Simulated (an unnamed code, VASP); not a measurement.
## Se in VASP and in the unnamed code

```
CELL_PARAMETERS angstrom
4.36620 0.00000 0.00000
-2.18310 3.78124 0.00000
0.00000 0.00000 4.95360
ATOMIC_POSITIONS crystal
Se 0.22540 0.00000 0.33333
Se 0.00000 0.22540 0.66667
Se 0.77460 0.77460 0.00000
```

Alike in both runs: task relaxation of cell and atoms; functional LDA; k mesh 5 × 5 × 4; occupations fermi-dirac, width 0.05 eV; no spin polarisation.

```csv
,VASP,unnamed code
version,VASP 6.6.1,unnamed code
potentials or method,"VASP PAW LDA potentials, release 64 (Se), cutoff 600 eV","plane waves (420 eV) with PAW, scalar-relativistic"
valence electrons in the cell,18,48
```

|  | VASP | unnamed code | unnamed code less VASP |
| --- | --- | --- | --- |
| relaxed volume (Å³/atom) | 23.11 | 23.10 | -0.007 |
| relaxed cell length with the largest relative difference (Å) | 5.125 | 5.121 | -0.0043 |

The unnamed code warns that its potentials were made for another functional, while VASP's fit it. LDA's correlation is that of Perdew and Zunger in VASP and of Perdew and Wang (1992) in the unnamed code. VASP's potentials hold 18 valence electrons a cell and the unnamed code's 48, so a difference there can come from the potentials and not from the codes.

Noted on VASP's run: the volume moved by over 15 %.
